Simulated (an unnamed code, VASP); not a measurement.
KBaI3: VASP beside the unnamed code

POSCAR

```
KBaI3
1.0
    6.8535742571      0.0000000000      0.0000000000
    0.0000000000      6.7191904481      0.0000000000
    0.0000000000      0.0000000000      6.7191904481
K Ba I
1 1 3
Direct
    0.0000000000      0.0000000000      0.0000000000
    0.5000000000      0.5000000000      0.5000000000
    0.5000000000      0.5000000000      0.0000000000
    0.5000000000      0.0000000000      0.5000000000
    0.0000000000      0.5000000000      0.5000000000
```

File INCAR.step1:

```
ALGO = Normal
EDIFF = 1E-5
ENCUT = 400
GGA = PE
GGA_COMPAT = False
ISIF = 2
ISMEAR = 0
LASPH = True
LCHARG = False
LREAL = False
LWAVE = True
NBANDS = 28
NELM = 120
PREC = Accurate
SIGMA = 0.01
```

The input INCAR.step2:

```
ALGO = Normal
EDIFF = 1E-6
ENCUT = 400
GGA = PE
GGA_COMPAT = False
HFSCREEN = 0.2079
ISIF = 2
ISMEAR = 0
ISTART = 1
LASPH = True
LCHARG = False
LHFCALC = True
LREAL = False
LWAVE = False
NBANDS = 28
NELM = 120
PREC = Accurate
PRECFOCK = Normal
SIGMA = 0.01
```

The input KPOINTS:

```
k-points
0
Gamma
  2 2 2
```

Input for the unnamed code:

```yaml
crystal:
  lattice:
    - [6.8535742571, 0.0, 0.0]
    - [0.0, 6.7191904481, 0.0]
    - [0.0, 0.0, 6.7191904481]
  atoms:
    - { symbol: K, position: [0.0, 0.0, 0.0] }
    - { symbol: Ba, position: [0.5, 0.5, 0.5] }
    - { symbol: I, position: [0.5, 0.5, 0.0] }
    - { symbol: I, position: [0.5, 0.0, 0.5] }
    - { symbol: I, position: [0.0, 0.5, 0.5] }
kpoints:
  mp_grid: { grid: [2, 2, 2] }
  band_path:
    path: [[0.0, 0.0, 0.0], [0.0, 0.5, 0.0], [0.5, 0.5, 0.0], [0.5, 0.5, 0.5]]
    npoints: 1
hamiltonian:
  xc: hse06
scf:
  occupations: { method: fixed }
  n_extra_bands: 5
output:
  forces: true
  stress: true
  eigenvalues: true
```

Change from the starting cell: uniaxial_x strain +2.0%.

Alike in both runs: task single point; functional HSE06; k mesh 2 × 2 × 2; no spin polarisation.

```csv
,VASP,unnamed code
version,VASP 6.6.1,unnamed code
potentials or method,"VASP PAW PBE potentials, release 64 (K_sv, Ba_sv, I)","plane waves, PAW"
plane-wave cutoff (eV),400,420
occupations,"gaussian, width 0.01 eV",fixed
valence electrons in the cell,40,70
```

```tsv
	VASP	unnamed code	unnamed code less VASP
gap on the k mesh at the Fermi level (eV)	3.99	3.99	-0.001
pressure (GPa)	0.1	0.0	-0.12
traceless stress, the component that is largest in VASP (GPa)	-0.35	-0.33	+0.018
```

VASP's potentials hold 40 valence electrons a cell and the unnamed code's 70, so a difference there can come from the potentials and not from the codes. The unnamed code's warnings: stress exchange threshold loose, stress scf threshold loose.

The k mesh is coarse, so the values compare programs but aren't converged. Neither program's run includes spin-orbit coupling.

Run times:

- unnamed code: 5.7 min of wall time on 2 threads (processor not recorded), started by `dft run input.yaml --threads 2 --pin off --max-ram 2211MiB --backend cpu --events-out ev --progress --plain --runs-dir out`.

Each run was timed once on a shared host, so it is rough. A time includes anything else that the run computed. The unnamed code was a development build. These times show the scale of the cost.
